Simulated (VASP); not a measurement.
## SiC: single point with PBE

The system is SiC, a slab with vacuum.

```
CELL_PARAMETERS angstrom
3.12804 0.00000 0.00000
-1.56402 2.70896 0.00000
0.00000 0.00000 18.20000
ATOMIC_POSITIONS crystal
Si 0.00000 0.00000 0.60759
C 0.66667 0.33333 0.60789
```

```
Program                : VASP 6.6.1
Task                   : single point
Functional             : PBE
Potentials or basis    : VASP PAW PBE potentials, release 64 (Si, C)
Cutoff                 : 520 eV
k mesh                 : 12 × 12 × 1
Occupations            : gaussian, width 0.04 eV
Spin                   : no spin polarisation
Dipole correction      : yes
Further INCAR settings : ALGO = Normal; EDIFF = 1e-06; NBANDS = 11; NELMDL = -8
```

```yaml
Largest_force: 0.031 eV/Å
Band_gap_on_the_k_mesh: 2.45 eV
```

Forces on the atoms (eV/Å):
```
Si   0.000  0.000  0.031
C    0.000  0.000 -0.031
```

Levels at points of the mesh, in eV from the valence-band top:
| k point | band 2 | band 3 | band 4 | band 5 | band 6 | band 7 |
| --- | --- | --- | --- | --- | --- | --- |
| (0.00, 0.00, 0.00) | -3.68 | -1.38 | -1.38 | 3.01 | 4.75 | 5.07 |
| (0.50, 0.00, 0.00) | -7.83 | -2.87 | -0.69 | 2.48 | 3.66 | 7.91 |

Wall time 70 s on 1 thread of AMD EPYC 7R43 64-Core Processor (Zen 3) (shared host), peak memory 0.24 GiB.
